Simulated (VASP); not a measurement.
# TiO2 (P2_1/c) in VASP: settings compared, part 2 of 2

VASP 6.6.1. Earlier steps stand in the parts before.

## 3. Single point, LDA+U

INCAR reads:

```
SYSTEM = TiO2
PREC     = Accurate       ! precision mode
ENCUT    = 600            ! plane-wave cutoff, eV
EDIFF    = 1E-6           ! SCF threshold, eV
ISMEAR   = -1             ! smearing method
SIGMA    = 0.05           ! smearing width, eV
LREAL    = .FALSE.        ! projectors in reciprocal space
LASPH    = .TRUE.         ! aspherical terms in the spheres
NELM     = 200            ! most SCF steps
ALGO     = Normal         ! electronic algorithm
ISIF     = 2              ! what is computed and relaxed
LWAVE    = .FALSE.        ! write WAVECAR
LCHARG   = .FALSE.        ! write CHGCAR
LMAXMIX  = 4              ! l up to which the mixer works
LDAU     = .TRUE.         ! DFT+U
LDAUTYPE = 2            
LDAUL    = 2 -1           ! shell
LDAUU    = 2 0            ! U, eV
LDAUJ    = 0 0          
LDAUPRINT= 1            
GGA      = CA             ! functional
NBANDS   = 60             ! bands
GGA_COMPAT= .FALSE.      
KPAR     = 4
```

KPOINTS reads:

```
regular mesh
0
G
  6 6 6
  0 0 0
```

POSCAR reads:

```
TiO2
1.0
    4.8126997814      0.0000000000      0.0000000000
    0.0000000000      4.8718844600      0.0000000000
   -0.8628854487      0.0000000000      4.9665942755
Ti O
4 8
Direct
    0.2774352600      0.0528083600      0.2131482700
    0.7225647400      0.5528083600      0.2868517300
    0.7225647400      0.9471916400      0.7868517300
    0.2774352600      0.4471916400      0.7131482700
    0.0638382200      0.1769655200      0.8515567400
    0.9361617800      0.6769655200      0.6484432600
    0.9361617800      0.8230344800      0.1484432600
    0.0638382200      0.3230344800      0.3515567400
    0.4453609900      0.7576317400      0.4667718600
    0.5546390100      0.2576317400      0.0332281400
    0.5546390100      0.2423682600      0.5332281400
    0.4453609900      0.7423682600      0.9667718600
```

Potentials or basis: VASP PAW LDA potentials, release 64 (Ti_sv, O).

Started as:

```bash
> cat potpaw_LDA.64/Ti_sv/POTCAR potpaw_LDA.64/O/POTCAR > POTCAR
> mpirun -np 4 vasp_std > vasp.out
```

OUTCAR:

```text
SYSTEM = TiO2
   PREC = Accurate
   ENCUT = 600
   EDIFF = 1E-6
   ISMEAR = -1
   LREAL = .FALSE.
   LASPH = .TRUE.
   NELM = 200
   ISIF = 2
   GGA = CA

 ion  position               nearest neighbor table
   1  0.277  0.053  0.213-   8 1.88   7 1.97   9 2.00  10 2.00   5 2.03  11 2.12  12 2.20
   2  0.723  0.553  0.287-   7 1.88   8 1.97  10 2.00   9 2.00   6 2.03  12 2.12  11 2.20
   3  0.723  0.947  0.787-   6 1.88   5 1.97  11 2.00  12 2.00   7 2.03   9 2.12  10 2.20
   4  0.277  0.447  0.713-   5 1.88   6 1.97  12 2.00  11 2.00   8 2.03  10 2.12   9 2.20
   5  0.064  0.177  0.852-   4 1.88   3 1.97   1 2.03
   6  0.936  0.677  0.648-   3 1.88   4 1.97   2 2.03
   7  0.936  0.823  0.148-   2 1.88   1 1.97   3 2.03
   8  0.064  0.323  0.352-   1 1.88   2 1.97   4 2.03
   9  0.445  0.758  0.467-   1 2.00   2 2.00   3 2.12   4 2.20
  10  0.555  0.258  0.033-   2 2.00   1 2.00   4 2.12   3 2.20
  11  0.555  0.242  0.533-   3 2.00   4 2.00   1 2.12   2 2.20
  12  0.445  0.742  0.967-   4 2.00   3 2.00   2 2.12   1 2.20

  LATTYP: Found a simple monoclinic cell.
 ALAT       =     4.8126997814
[... 1859 lines left out ...]
     60      10.2046      0.00000

 [... further k-points ...]

------------------------ aborting loop because EDIFF is reached ----------------------------------------

  FORCE on cell =-STRESS in cart. coord.  units (eV):
  Direction    XX          YY          ZZ          XY          YZ          ZX
  --------------------------------------------------------------------------------------
  -------------------------------------------------------------------------------------
  Total       -3.6571250     -3.5578969     -4.0915913      0.0000000      0.0000000     -0.4743769
  in kB      -50.3159822    -48.9507683    -56.2935178      0.0000000      0.0000000     -6.5266399
  external PRESSURE =     -51.8534228 kB  Pullay stress =       0.0000000 kB

 VOLUME and BASIS-vectors are now :
 -----------------------------------------------------------------------------
  energy-cutoff  :      600.00
  volume of cell :      116.45
      direct lattice vectors                 reciprocal lattice vectors
     4.812699781  0.000000000  0.000000000     0.207783582  0.000000000  0.036099874
     0.000000000  4.871884460  0.000000000     0.000000000  0.205259383  0.000000000
    -0.862885449  0.000000000  4.966594276     0.000000000  0.000000000  0.201345217

 POSITION                                       TOTAL-FORCE (eV/Angst)
 -----------------------------------------------------------------------------------
      1.15129      0.25728      1.05862         0.030313     -0.100349     -0.121802
      3.22997      2.69322      1.42468        -0.030313     -0.100349      0.121802
      2.79852      4.61461      3.90797        -0.030313      0.100349      0.121802
      0.71985      2.17867      3.54192         0.030313      0.100349     -0.121802
     -0.42756      0.86216      4.22934        -0.027800     -0.085715      0.064237
      3.94593      3.29810      3.22055         0.027800     -0.085715     -0.064237
      4.37738      4.00973      0.73726         0.027800      0.085715     -0.064237
      0.00388      1.57379      1.74604        -0.027800      0.085715      0.064237
      1.74062      3.69109      2.31827         0.008286     -0.004096      0.089588
      2.64064      1.25515      0.16503        -0.008286     -0.004096     -0.089588
      2.20920      1.18079      2.64833        -0.008286      0.004096     -0.089588
      1.30918      3.61673      4.80156         0.008286      0.004096      0.089588
 -----------------------------------------------------------------------------------
    total drift:                               -0.000000     -0.000000      0.000000

  FREE ENERGIE OF THE ION-ELECTRON SYSTEM (eV)
  ---------------------------------------------------
  free  energy   TOTEN  =      -111.8942573347 eV

  energy  without entropy=     -111.8942573347  energy(sigma->0) =     -111.89425733
```

stdout:

```text
POSCAR found type information on POSCAR TiO
 POSCAR found :  2 types and      12 ions
 scaLAPACK will be used
 LDA part: xc-table for (Slater(with rela. corr.)+CA(PZ))
 , standard interpolation
 POSCAR, INCAR and KPOINTS ok, starting setup
 FFT: planning ... GRIDC
 FFT: planning ... GRID_SOFT
 FFT: planning ... GRID
 WAVECAR not read
 entering main loop
```

Run time: 2 min. Hardware: 4 MPI ranks of Intel Xeon 6975P-C (Granite Rapids), shared host; peak memory 0.53 GiB.

Results:

```
Free energy            : -111.8943 eV
Pressure               : -5.2 GPa
Largest force          : 0.161 eV/Å
Band gap on the k mesh : 2.41 eV (least direct gap 2.48 eV)
```

Forces in eV/Å, atoms in the order of the input:
```
Ti   0.030 -0.100 -0.122
Ti  -0.030 -0.100  0.122
Ti  -0.030  0.100  0.122
Ti   0.030  0.100 -0.122
O   -0.028 -0.086  0.064
O    0.028 -0.086 -0.064
O    0.028  0.086 -0.064
O   -0.028  0.086  0.064
O    0.008 -0.004  0.090
O   -0.008 -0.004 -0.090
O   -0.008  0.004 -0.090
O    0.008  0.004  0.090
```

Stress tensor (GPa, compression positive):
```
-5.03  0.00 -0.65
 0.00 -4.90  0.00
-0.65  0.00 -5.63
```

Levels at points of the mesh, in eV from the valence-band top:
```csv
k point,band 45,band 46,band 47,band 48,band 49,band 50,band 51,band 52
"(0.00, 0.00, 0.00)",-0.67,-0.55,-0.02,0.00,2.59,2.65,3.09,3.18
"(0.50, 0.00, 0.00)",-0.85,-0.73,-0.51,-0.07,2.41,2.99,3.01,3.14
"(0.00, 0.50, 0.00)",-0.93,-0.93,-0.39,-0.39,2.98,2.98,3.30,3.30
"(0.50, 0.50, 0.00)",-0.98,-0.98,-0.75,-0.75,2.84,2.84,3.07,3.07
"(0.00, 0.00, 0.50)",-1.09,-1.09,-0.43,-0.43,2.82,2.82,2.96,2.96
"(0.50, 0.00, 0.50)",-1.10,-1.10,-0.64,-0.64,2.50,2.50,3.39,3.39
"(0.00, 0.50, 0.50)",-1.13,-1.13,-0.85,-0.85,2.82,2.82,2.93,2.93
"(0.50, 0.50, 0.50)",-1.21,-1.21,-0.95,-0.95,2.67,2.67,3.04,3.04
```

Eigenvalues of the final occupation matrices:
| site | spin | trace | eigenvalues |
| --- | --- | --- | --- |
| site 1 d | 1 | 0.87 | 0.10 0.13 0.17 0.23 0.24 |
| site 1 d | 2 | 0.87 | 0.10 0.13 0.17 0.23 0.24 |
| site 2 d | 1 | 0.87 | 0.10 0.13 0.17 0.23 0.24 |
| site 2 d | 2 | 0.87 | 0.10 0.13 0.17 0.23 0.24 |
| site 3 d | 1 | 0.87 | 0.10 0.13 0.17 0.23 0.24 |
| site 3 d | 2 | 0.87 | 0.10 0.13 0.17 0.23 0.24 |
| site 4 d | 1 | 0.87 | 0.10 0.13 0.17 0.23 0.24 |
| site 4 d | 2 | 0.87 | 0.10 0.13 0.17 0.23 0.24 |

Caveat: the cell stands under tension.

## 4. Single point, PBEsol+U

This run uses another cell than the first one, of 9.65 Å³/atom.

INCAR reads:

```
  PREC = Accurate
  ENCUT = 520
  EDIFF = 1E-6
  ISMEAR = -1
  SIGMA = 0.05
  LREAL = F
  LASPH = T
  NELM = 150
  ALGO = Normal
  ISIF = 2
  LWAVE = F
  LCHARG = F
  LMAXMIX = 4
  LDAU = T
  LDAUTYPE = 2
  LDAUL = 2 -1
  LDAUU = 3 0
  LDAUJ = 0 0
  LDAUPRINT = 1
  GGA = PS
  NBANDS = 60
  KPAR = 4
```

KPOINTS reads:

```
regular mesh
0
Gamma
  6 6 6
```

POSCAR reads:

```
TiO2
1.0
    4.8090616442      0.0000000000     -0.0046423331
    0.0000000000      4.8809920326      0.0000000000
   -0.8670239344      0.0000000000      4.9345721121
Ti O
4 8
Direct
    0.2772691710      0.0508504535      0.2101978840
    0.7227308290      0.5508504535      0.2898021160
    0.7227308290      0.9491495465      0.7898021160
    0.2772691710      0.4491495465      0.7101978840
    0.0667224152      0.1702671013      0.8467062811
    0.9332775848      0.6702671013      0.6532937189
    0.9332775848      0.8297328987      0.1532937189
    0.0667224152      0.3297328987      0.3467062811
    0.4452875536      0.7582623620      0.4727037468
    0.5547124464      0.2582623620      0.0272962532
    0.5547124464      0.2417376380      0.5272962532
    0.4452875536      0.7417376380      0.9727037468
```

Potentials or basis: VASP PAW PBE potentials, release 64 (Ti_sv, O).

Started as:

```bash
> cat potpaw_PBE.64/Ti_sv/POTCAR potpaw_PBE.64/O/POTCAR > POTCAR
> mpirun -np 4 vasp_std > vasp.out
```

Wall time 4.3 min (4 MPI ranks of Oxide Virtual Turin-like, shared host); peak memory 0.46 GiB.

Results (log left out):

- Free energy: -103.7235 eV
- Pressure: 4.5 GPa
- Largest force: 0.230 eV/Å
- Band gap on the k mesh: 2.51 eV (least direct gap 2.60 eV)

Forces on the atoms (eV/Å):
```
Ti   0.166 -0.155 -0.035
Ti  -0.166 -0.155  0.035
Ti  -0.166  0.155  0.035
Ti   0.166  0.155 -0.035
O   -0.087 -0.030 -0.048
O    0.087 -0.030  0.048
O    0.087  0.030  0.048
O   -0.087  0.030 -0.048
O   -0.161 -0.017  0.060
O    0.161 -0.017 -0.060
O    0.161  0.017 -0.060
O   -0.161  0.017  0.060
```

Stress tensor (GPa, compression positive):
```
4.70 0.00 0.29
0.00 4.46 0.00
0.29 0.00 4.24
```

Levels at points of the mesh, in eV from the valence-band top:
```csv
k point,band 45,band 46,band 47,band 48,band 49,band 50,band 51,band 52
"(0.00, 0.00, 0.00)",-0.65,-0.59,-0.09,0.00,2.71,2.81,3.24,3.26
"(0.50, 0.00, 0.00)",-0.83,-0.74,-0.55,-0.11,2.51,3.15,3.17,3.27
"(0.00, 0.50, 0.00)",-0.96,-0.96,-0.45,-0.45,3.14,3.14,3.39,3.39
"(0.50, 0.50, 0.00)",-1.00,-1.00,-0.79,-0.79,3.00,3.00,3.20,3.20
"(0.00, 0.00, 0.50)",-1.14,-1.14,-0.48,-0.48,2.98,2.98,3.03,3.03
"(0.50, 0.00, 0.50)",-1.13,-1.13,-0.65,-0.65,2.63,2.63,3.48,3.48
"(0.00, 0.50, 0.50)",-1.17,-1.17,-0.84,-0.84,2.93,2.93,3.03,3.03
"(0.50, 0.50, 0.50)",-1.27,-1.27,-0.99,-0.99,2.81,2.81,3.16,3.16
```

Eigenvalues of the final occupation matrices:
| site | spin | trace | eigenvalues |
| --- | --- | --- | --- |
| site 1 d | 1 | 0.84 | 0.09 0.12 0.17 0.23 0.24 |
| site 1 d | 2 | 0.84 | 0.09 0.12 0.17 0.23 0.24 |
| site 2 d | 1 | 0.84 | 0.09 0.12 0.17 0.23 0.24 |
| site 2 d | 2 | 0.84 | 0.09 0.12 0.17 0.23 0.24 |
| site 3 d | 1 | 0.84 | 0.09 0.12 0.17 0.23 0.24 |
| site 3 d | 2 | 0.84 | 0.09 0.12 0.17 0.23 0.24 |
| site 4 d | 1 | 0.84 | 0.09 0.12 0.17 0.23 0.24 |
| site 4 d | 2 | 0.84 | 0.09 0.12 0.17 0.23 0.24 |

Caveat: the cell stands under pressure; the PAW data sets were made with another functional, which shifts forces and pressure a little.

## 5. Overview

| task | level | potentials or basis | U | cell | cutoff (eV) | gap on the mesh (eV) | pressure (GPa) | largest force (eV/Å) |
| --- | --- | --- | --- | --- | --- | --- | --- | --- |
| relaxation of cell and atoms | PBE | VASP PAW PBE potentials, release 64 (Ti_sv, O) | - | relaxed from a = 4.813, b = 4.872, c = 5.041 Å, angles 90.0, 99.9, 90.0°, 12 atoms, atomic positions A | 600 | 2.30 | 0.0 | 0.01 |
| single point | LDA+U | VASP PAW LDA potentials, release 64 (Ti_sv, O) | Ti d U = 2.0 eV | a = 4.813, b = 4.872, c = 5.041 Å, angles 90.0, 99.9, 90.0°, 12 atoms, atomic positions A | 600 | 2.41 | -5.2 | 0.16 |
| single point | PBEsol+U | VASP PAW PBE potentials, release 64 (Ti_sv, O) | Ti d U = 3.0 eV | a = 4.809, b = 4.881, c = 5.010 Å, angles 90.0, 100.0, 90.0°, 12 atoms, atomic positions B | 520 | 2.51 | 4.5 | 0.23 |

Alike in all rows: no spin polarisation; k mesh 6 × 6 × 6; smearing fermi-dirac 0.05 eV.

Caveats: the cell stands under tension (at least some runs); the cell stands under pressure (at least some runs); the PAW data sets were made with another functional, which shifts forces and pressure a little (at least some runs).

Total energies depend on the potentials used, so only differences within one code and one set of settings carry meaning.
